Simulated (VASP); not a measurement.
Here is a VASP 6.6.1 calculation.

The input INCAR:

```
SYSTEM = CdTe
PREC     = Accurate       ! precision mode
ENCUT    = 400            ! plane-wave cutoff, eV
EDIFF    = 1E-6           ! SCF threshold, eV
ISMEAR   = 0              ! smearing method
SIGMA    = 0.02           ! smearing width, eV
LREAL    = .FALSE.        ! projectors in reciprocal space
LASPH    = .TRUE.         ! aspherical terms in the spheres
NELM     = 120            ! most SCF steps
ALGO     = Normal         ! electronic algorithm
ISIF     = 2              ! what is computed and relaxed
LWAVE    = .FALSE.        ! write WAVECAR
LCHARG   = .FALSE.        ! write CHGCAR
LDIPOL   = .TRUE.       
IDIPOL   = 3            
DIPOL    = 0.5 0.5 0.500
GGA      = PE             ! functional
IVDW     = 12             ! dispersion correction
NBANDS   = 16             ! bands
GGA_COMPAT= .FALSE.      
NELMDL   = -8
```

KPOINTS

```
Automatic mesh
0
G
  9 9 1
  0 0 0
```

Contents of POSCAR:

```
CdTe
1.0
    4.9600000000      0.0000000000      0.0000000000
   -2.4800000000      4.2954860028      0.0000000000
    0.0000000000      0.0000000000     28.0000000000
Cd Te
1 1
Direct
    0.3333333333      0.6666666667      0.5127500000
    0.6666666667      0.3333333333      0.4872500000
```

Potentials or basis: VASP PAW PBE potentials, release 64 (Cd, Te).

Launch:

```sh
$ cat potpaw_PBE.64/Cd/POTCAR potpaw_PBE.64/Te/POTCAR > POTCAR
$ mpirun -np 1 vasp_std > vasp.out
```

(1) Predict the largest force.

(2) What does it give for the dispersion energy per atom?

(3) Predict the band gap on the k mesh.

Answers

(1) 0.491 eV/Å.

(2) -0.129 eV.

(3) 1.01 eV.

Caveat: spin-orbit coupling is left out, which moves the levels of the heavy elements.

Run time: the PBE+D3(BJ) single point behind this (2 atoms in its input) took 2.8 min of wall time on one MPI rank of Intel Xeon (Emerald Rapids). The host was shared, so the time is rough.
